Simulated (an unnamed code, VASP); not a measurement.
Ti in VASP and in the unnamed code

Contents of INCAR:

```
SYSTEM = Ti
PREC = Accurate
ENCUT = 550
EDIFF = 1E-6
ISMEAR = 0
SIGMA = 0.1
LREAL = .FALSE.
LASPH = .TRUE.
NELM = 300
ALGO = All
ISIF = 2
LWAVE = .FALSE.
LCHARG = .FALSE.
GGA = PE
NBANDS = 25
GGA_COMPAT = .FALSE.
ISEARCH = 1
KPAR = 4
```

KPOINTS

```
regular mesh
0
G
  12 12 14
  0 0 0
```

The input POSCAR:

```
Ti
1.0
    4.4421502127      0.0000000000      0.0000000000
   -2.2210751064      3.8470149316      0.0000000000
    0.0000000000      0.0000000000      2.7472074668
Ti
3
Direct
    0.0000000000      0.0000000000      0.0000000000
    0.3333333333      0.6666666667      0.5000000000
    0.6666666667      0.3333333333      0.5000000000
```

Input for the unnamed code:

```yaml
crystal:
  lattice:
    - [4.4421502127, 0.0, 0.0]
    - [-2.2210751064, 3.8470149316, 0.0]
    - [0.0, 0.0, 2.7472074668]
  atoms:
    - { symbol: Ti, position: [0.0, 0.0, 0.0] }
    - { symbol: Ti, position: [0.3333333333, 0.6666666667, 0.5] }
    - { symbol: Ti, position: [0.6666666667, 0.3333333333, 0.5] }
basis:
  ecutwfc: 420
kpoints:
  mp_grid: { grid: [12, 12, 14] }
hamiltonian:
  xc: pbe
scf:
  occupations: { method: gaussian, width: 0.1 }
output:
  forces: true
  stress: true
  eigenvalues: true
```

Change from the starting cell: equal strain along all axes, cell held, atoms relaxed: -3.0 %.

Alike in both runs: task single point; functional PBE; k mesh 12 × 12 × 14; occupations gaussian, width 0.1 eV; no spin polarisation.

|  | VASP | unnamed code |
| --- | --- | --- |
| version | VASP 6.6.1 | unnamed code |
| potentials or method | VASP PAW PBE potentials, release 64 (Ti_sv) | scalar-relativistic, plane waves, PAW |
| plane-wave cutoff (eV) | 550 | 420 |
| valence electrons in the cell | 36 | 36 |

The unnamed code gave:

```
gap on the k mesh at the Fermi level (eV)                     : none
pressure (GPa)                                                : 12.1
traceless stress, the component that is largest in VASP (GPa) : 0.51
```

**Question.** What did VASP give for the same quantities?

**Answer.** gap on the k mesh at the Fermi level (eV): none; pressure (GPa): 11.7; traceless stress, the component that is largest in VASP (GPa): 0.51.

A gap of «none» marks a metal or a gap that the smearing closes. With one functional, cell and mesh, what is left measures potentials, basis and numerics.
